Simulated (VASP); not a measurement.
# N (R-3m) in VASP: settings compared

Aim: see how the results for N move with the level of theory and the settings. Levels: PBE, PBE+D4. Tasks: electric field gradients.

Everything below comes from runs of VASP 6.6.1. Logs are shortened: lines on timing, memory, paths and dates and some standing lists are left out, and cuts for length are marked.

### 1 The cell of the first run

Symmetry: R-3m, No. 166, trigonal system. Conventional cell: a = 3.515 Å, b = 3.515 Å, c = 2.026 Å, α = 90.00°, β = 90.00°, γ = 120.00°. N (site symmetry -3m) has 14 N at 2.03 to 2.44 Å within 2.7 Å.

### 2 Electric field gradients, PBE (equal xy, yz and zx shear strains of -4 %)

INCAR

```
SYSTEM = N
ALGO     = Normal         ! electronic algorithm
EDIFF    = 1E-8           ! SCF threshold, eV
ENCUT    = 520            ! plane-wave cutoff, eV
GGA      = PE             ! functional
ISIF     = 2              ! what is computed and relaxed
ISMEAR   = -1             ! smearing method
LASPH    = .True.         ! aspherical terms in the spheres
LCHARG   = .False.        ! write CHGCAR
LEFG     = .True.       
LREAL    = .False.        ! projectors in reciprocal space
LWAVE    = .False.        ! write WAVECAR
NBANDS   = 8              ! bands
NELM     = 100            ! most SCF steps
PREC     = Accurate       ! precision mode
SIGMA    = 0.05           ! smearing width, eV
```

KPOINTS

```
k-points
0
Gamma
  16 16 16
  0 0 0
```

POSCAR

```
N
1.0
   -1.2672775688      1.2185361238      1.2185361238
    1.2185361238     -1.2672775688      1.2185361238
    1.2185361238      1.2185361238     -1.2672775688
N
1
Direct
    0.0000000000      0.0000000000      0.0000000000
```

Potentials or basis: VASP PAW PBE potentials, release 64 (N).

Run with:

```console
$ cat potpaw_PBE.64/N/POTCAR > POTCAR
$ mpirun -np 1 vasp_std > vasp.out
```

OUTCAR:

```text
SYSTEM = N
   EDIFF = 1E-8
   ENCUT = 520
   GGA = PE
   ISIF = 2
   ISMEAR = -1
   LASPH = .True.
   LREAL = .False.
   NELM = 100
   PREC = Accurate

 ion  position               nearest neighbor table
   1  0.000  0.000  0.000-

  LATTYP: Found a trigonal (rhomboedric) cell.
 ALAT       =     2.1390776064
 COS(alpha) =    -0.3504672897

  Lattice vectors:

 A1 = (  -1.2672775688,   1.2185361238,   1.2185361238)
 A2 = (   1.2185361238,  -1.2672775688,   1.2185361238)
 A3 = (   1.2185361238,   1.2185361238,  -1.2672775688)

Analysis of symmetry for initial positions (statically):
=====================================================================
 Subroutine PRICEL returns:
 Original cell was already a primitive cell.

 Routine SETGRP: Setting up the symmetry group for a
 trigonal (rhombohedral) supercell.

 Subroutine GETGRP returns: Found 12 space group operations
 (whereof 12 operations were pure point group operations)
 out of a pool of 12 trial point group operations.

The static configuration has the point symmetry D_3d.

Analysis of symmetry for dynamics (positions and initial velocities):
=====================================================================
 Subroutine PRICEL returns:
 Original cell was already a primitive cell.

 Routine SETGRP: Setting up the symmetry group for a
 trigonal (rhombohedral) supercell.

 Subroutine GETGRP returns: Found 12 space group operations
 (whereof 12 operations were pure point group operations)
 out of a pool of 12 trial point group operations.

The dynamic configuration has the point symmetry D_3d.

 Subroutine INISYM returns: Found 12 space group operations
 (whereof 12 operations are pure point group operations),
 and found     1 'primitive' translations

----------------------------------------------------------------------------------------

                                     Primitive cell

  volume of cell :       7.2285

  direct lattice vectors                    reciprocal lattice vectors
    -1.267277569  1.218536124  1.218536124     0.016761782  0.419044545  0.419044545
     1.218536124 -1.267277569  1.218536124     0.419044545  0.016761782  0.419044545
[... 120 lines left out ...]
 number of electron       5.0000000 magnetization

 Free energy of the ion-electron system (eV)
  ---------------------------------------------------
  ext. energy  EPLUGINS =         0.00000000
  ---------------------------------------------------
  free energy    TOTEN  =        -4.07317039 eV

  energy without entropy =       -4.06859314  energy(sigma->0) =       -4.07088177

 E-fermi :   5.7738     XC(G=0): -12.8394

 val. band max:        5.7686510046   @ k =   0.1875   0.1875   0.1250
 cond. band min:       5.7802781871   @ k =  -0.1875  -0.3125   0.0625
 fundamental gap:      0.0116271825
 Fermi energy:         5.7737809657

 k-point     1 :       0.0000    0.0000    0.0000
  band No.  band energies     occupation
      1     -14.6606      2.00000
      2       9.8907      0.00000
      3       9.8907      0.00000
      4      10.8987      0.00000
      5      30.4622      0.00000
      6      39.5836      0.00000
      7      39.5836      0.00000
      8      39.7032      0.00000
[... 243 lines left out ...]
 k-point    24 :      -0.0625    0.0625    0.0000
  band No.  band energies     occupation
      1     -14.5116      2.00000
      2       9.5168      0.00000
      3       9.7848      0.00000
      4      10.8489      0.00000
      5      30.6299      0.00000
      6      37.6918      0.00000
      7      38.9581      0.00000
      8      39.9473      0.00000

 [... further k-points ...]

------------------------ aborting loop because EDIFF is reached ----------------------------------------

  FORCE on cell =-STRESS in cart. coord.  units (eV):
  Direction    XX          YY          ZZ          XY          YZ          ZX
  --------------------------------------------------------------------------------------
  -------------------------------------------------------------------------------------
  Total       -0.0007689     -0.0007689     -0.0007689     -0.0824333     -0.0824333     -0.0824333
  in kB       -0.1704299     -0.1704299     -0.1704299    -18.2711686    -18.2711686    -18.2711686
  external PRESSURE =      -0.1704299 kB  Pullay stress =       0.0000000 kB

 VOLUME and BASIS-vectors are now :
 -----------------------------------------------------------------------------
  energy-cutoff  :      520.00
  volume of cell :        7.23
      direct lattice vectors                 reciprocal lattice vectors
    -1.267277569  1.218536124  1.218536124     0.016761782  0.419044545  0.419044545
     1.218536124 -1.267277569  1.218536124     0.419044545  0.016761782  0.419044545
     1.218536124  1.218536124 -1.267277569     0.419044545  0.419044545  0.016761782

 POSITION                                       TOTAL-FORCE (eV/Angst)
 -----------------------------------------------------------------------------------
      0.00000      0.00000      0.00000         0.000000     -0.000000     -0.000000
 -----------------------------------------------------------------------------------
    total drift:                                0.000000      0.000000     -0.000000

  FREE ENERGIE OF THE ION-ELECTRON SYSTEM (eV)
  ---------------------------------------------------
  free  energy   TOTEN  =        -4.0731703950 eV

  energy  without entropy=       -4.0685931373  energy(sigma->0) =       -4.07088177

 Electric field gradients (V/A^2)
---------------------------------------------------------------------
 ion       V_xx      V_yy      V_zz      V_xy      V_xz      V_yz
---------------------------------------------------------------------
   1      -0.000    -0.000    -0.000     3.368     3.368     3.368
---------------------------------------------------------------------

 Electric field gradients after diagonalization (V/A^2)
 (convention: |V_zz| > |V_xx| > |V_yy|)
----------------------------------------------------------------------
 ion       V_xx      V_yy      V_zz     asymmetry (V_yy - V_xx)/ V_zz
----------------------------------------------------------------------
   1      -3.368    -3.368     6.736       0.000
----------------------------------------------------------------------

           NMR quadrupolar parameters

 Cq : quadrupolar parameter    Cq=e*Q*V_zz/h
 eta: asymmetry parameters     (V_yy - V_xx)/ V_zz
 Q  : nuclear electric quadrupole moment in mb (millibarn)
----------------------------------------------------------------------
 ion       Cq(MHz)       eta       Q (mb)
----------------------------------------------------------------------
   1       0.016       0.000       1.000
----------------------------------------------------------------------
```

OSZICAR:

```text
N       E                     dE             d eps       ncg     rms          rms(c)
DAV:   1    -0.129107172322E+00   -0.12911E+00   -0.26312E+03  7528   0.541E+02
DAV:   2    -0.405610736263E+01   -0.39270E+01   -0.36850E+01  8576   0.671E+01
DAV:   3    -0.407137691638E+01   -0.15270E-01   -0.15251E-01  8080   0.371E+00
DAV:   4    -0.407137997093E+01   -0.30546E-05   -0.30543E-05  9208   0.511E-02
DAV:   5    -0.407137997148E+01   -0.54854E-09   -0.42502E-09  8128   0.396E-04    0.101E+00
DAV:   6    -0.407192387960E+01   -0.54391E-03   -0.28016E-03  7936   0.387E-01    0.580E-01
DAV:   7    -0.407306149457E+01   -0.11376E-02   -0.26305E-03  7808   0.375E-01    0.954E-02
DAV:   8    -0.407317067012E+01   -0.10918E-03   -0.12976E-04  8080   0.109E-01    0.925E-03
DAV:   9    -0.407317075976E+01   -0.89633E-07   -0.84638E-07  7656   0.975E-03    0.495E-03
DAV:  10    -0.407317044895E+01    0.31081E-06   -0.12233E-07  8528   0.355E-03    0.379E-04
DAV:  11    -0.407317040388E+01    0.45068E-07   -0.40070E-09  4936   0.492E-04    0.101E-04
DAV:  12    -0.407317039499E+01    0.88908E-08   -0.21807E-10  3560   0.154E-04
   1 F= -.40731704E+01 E0= -.40708818E+01  d E =-.457726E-02
```

stdout:

```text
POSCAR found type information on POSCAR N
 POSCAR found :  1 types and       1 ions
 scaLAPACK will be used
 LDA part: xc-table for (Slater+PW92), standard interpolation
 POSCAR, INCAR and KPOINTS ok, starting setup
 FFT: planning ... GRIDC
 FFT: planning ... GRID_SOFT
 FFT: planning ... GRID
 WAVECAR not read
 entering main loop
ion   1
```

Run time: 15 s. Hardware: 1 thread of Intel Xeon 8259CL, shared host; peak memory 0.12 GiB.

Results:

| Item | Value |
| --- | --- |
| Free energy | -4.0732 eV |
| Pressure | 0.0 GPa |
| Band gap on the k mesh | zero (an odd number of electrons rules out a gap without spin polarisation) |
| Largest electric field gradient by atom | N +6.7 V/Å² |

Levels at points of the mesh, in eV from the Fermi level:
```csv
k point,band 1,band 2,band 3,band 4,band 5,band 6,band 7
"(0.00, 0.00, 0.00)",-20.43,4.12,4.12,5.12,24.69,33.81,33.81
"(0.50, 0.00, 0.00)",-12.26,-8.00,1.09,3.61,19.39,24.29,29.81
"(0.50, 0.50, 0.00)",-13.30,-8.19,1.50,4.20,19.91,25.47,29.39
"(0.50, 0.50, 0.50)",-7.74,-3.39,-2.41,-2.41,14.43,14.43,37.94
```

Electric field gradients, principal values (V/Å²):
| atom | least | middle | greatest (by size) |
| --- | --- | --- | --- |
| 1 N | -3.368 | -3.368 | 6.736 |

Caveat: the cell differs from its parent crystal (equal xy, yz and zx shear strains of -4 %); without QUAD_EFG the Cq values of the log hold for a quadrupole moment of 1 mb, not for the nuclei.

(Continued in part 2 of 2.)
